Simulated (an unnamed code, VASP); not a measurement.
One calculation of CaZnBr4, two programs

File POSCAR:

```
CaZnBr4
1.0
    4.7250966211     -4.7148070081      0.0000000000
    4.7250966211      4.7148070081      0.0000000000
    0.0000000000      0.0000000000      4.0554200322
Ca Zn Br
1 1 4
Direct
    0.5000000000      0.5000000000      0.5000000000
    0.0000000000      0.0000000000      0.0000000000
    0.8173285460      0.1826714540      0.5000000000
    0.2882808466      0.2882808466      0.0000000000
    0.7117191534      0.7117191534      0.0000000000
    0.1826714540      0.8173285460      0.5000000000
```

The input INCAR.step1:

```
SYSTEM = CaZnBr4
PREC     = Accurate       ! precision mode
ENCUT    = 550            ! plane-wave cutoff, eV
ISMEAR   = 0              ! smearing method
SIGMA    = 0.02           ! smearing width, eV
LREAL    = .FALSE.        ! projectors in reciprocal space
LASPH    = .TRUE.         ! aspherical terms in the spheres
NELM     = 120            ! most SCF steps
NBANDS   = 34             ! bands
GGA      = PE             ! functional
ALGO     = Normal         ! electronic algorithm
EDIFF    = 1E-5           ! SCF threshold, eV
LWAVE    = .TRUE.         ! write WAVECAR
LCHARG   = .FALSE.        ! write CHGCAR
GGA_COMPAT= .FALSE.
```

The input INCAR.step2:

```
SYSTEM = CaZnBr4
PREC     = Accurate       ! precision mode
ENCUT    = 550            ! plane-wave cutoff, eV
EDIFF    = 1E-6           ! SCF threshold, eV
ISMEAR   = 0              ! smearing method
SIGMA    = 0.02           ! smearing width, eV
LREAL    = .FALSE.        ! projectors in reciprocal space
LASPH    = .TRUE.         ! aspherical terms in the spheres
NELM     = 120            ! most SCF steps
ALGO     = Normal         ! electronic algorithm
ISIF     = 2              ! what is computed and relaxed
LWAVE    = .FALSE.        ! write WAVECAR
LCHARG   = .FALSE.        ! write CHGCAR
METAGGA  = R2SCAN         ! meta-GGA
LMIXTAU  = .TRUE.       
NBANDS   = 34             ! bands
ISTART   = 1            
GGA_COMPAT= .FALSE.
```

Contents of KPOINTS:

```
Automatic mesh
0
G
  4 4 8
  0 0 0
```

Input for the unnamed code:

```yaml
crystal:
  lattice:
    - [4.7250966211, -4.7148070081, 0.0]
    - [4.7250966211, 4.7148070081, 0.0]
    - [0.0, 0.0, 4.0554200322]
  atoms:
    - { symbol: Ca, position: [0.5, 0.5, 0.5] }
    - { symbol: Zn, position: [0.0, 0.0, 0.0] }
    - { symbol: Br, position: [0.817328546, 0.182671454, 0.5] }
    - { symbol: Br, position: [0.2882808466, 0.2882808466, 0.0] }
    - { symbol: Br, position: [0.7117191534, 0.7117191534, 0.0] }
    - { symbol: Br, position: [0.182671454, 0.817328546, 0.5] }
basis:
  ecutwfc: 500
kpoints:
  mp_grid: { grid: [4, 4, 8] }
  band_path:
    path:
      - [[0.0, 0.0, 0.0], [0.5, 0.5, 0.0], [0.50108764, 0.49891236, 0.0]]
      - [[0.49891236, -0.49891236, 0.0], [0.0, 0.0, 0.0], [0.0, 0.0, 0.5], [0.49891236, -0.49891236, 0.5]]
      - [[0.50108764, 0.49891236, 0.5], [0.5, 0.5, 0.5], [0.5, 0.5, 0.0]]
      - [[0.0, 0.0, 0.0], [0.5, 0.0, 0.0], [0.5, 0.0, 0.5], [0.0, 0.0, 0.5], [0.5, 0.5, 0.5]]
    npoints: 14
hamiltonian:
  xc: r2scan
scf:
  occupations: { method: gaussian, width: 0.02 }
  n_extra_bands: 15
output:
  forces: true
  stress: true
  eigenvalues: true
  populations: true
  dos: { projected: true, de: 0.02, nscf_kmesh: { grid: [6, 6, 12] } }
  bader: true
  write_density: true
  write_potential: true
  elf: true
  volumetric_format: npy
```

Alike in both runs: task single point; functional r2SCAN; k mesh 4 × 4 × 8; occupations gaussian, width 0.02 eV; no spin polarisation.

|  | VASP | unnamed code |
| --- | --- | --- |
| version | VASP 6.6.1 | unnamed code |
| potentials or method | VASP PAW PBE potentials, release 64 (Ca_sv, Zn, Br) | scalar-relativistic, plane waves, PAW |
| plane-wave cutoff (eV) | 550 | 500 |
| valence electrons in the cell | 50 | 50 |

|  | VASP | unnamed code | unnamed code less VASP |
| --- | --- | --- | --- |
| gap on the k mesh at the Fermi level (eV) | 2.68 | 2.69 | +0.006 |
| least direct gap on the mesh (eV) | 2.68 | 2.69 | +0.006 |
| pressure (GPa) | -1.0 | -1.1 | -0.08 |
| traceless stress, the component that is largest in VASP (GPa) | 0.02 | 0.07 | +0.047 |
| rms of the force components (eV/Å) | 0.039 | 0.032 | -0.0068 |

VASP's potentials were made for PBE, not for r2SCAN. Atom by atom the forces differ by 0.008 eV/Å (rms over components).

Run times:

|  | unnamed code | VASP |
| --- | --- | --- |
| wall time | 127 s | not given |
| run on | 1 thread | 1 core |
| processor | AMD EPYC 7B13 (Zen 3) | Intel Xeon Platinum 8488C (Sapphire Rapids) |
| launch command | `dft run input.yaml --threads 1 --pin off --max-ram 2560MiB --backend cpu --events-out ev --progress --plain --runs-dir out` | `mpirun -np 1 vasp_std > vasp.out` |

Each run was timed once on a shared host, so it is rough. A time includes anything else that the run computed. The unnamed code was a development build.
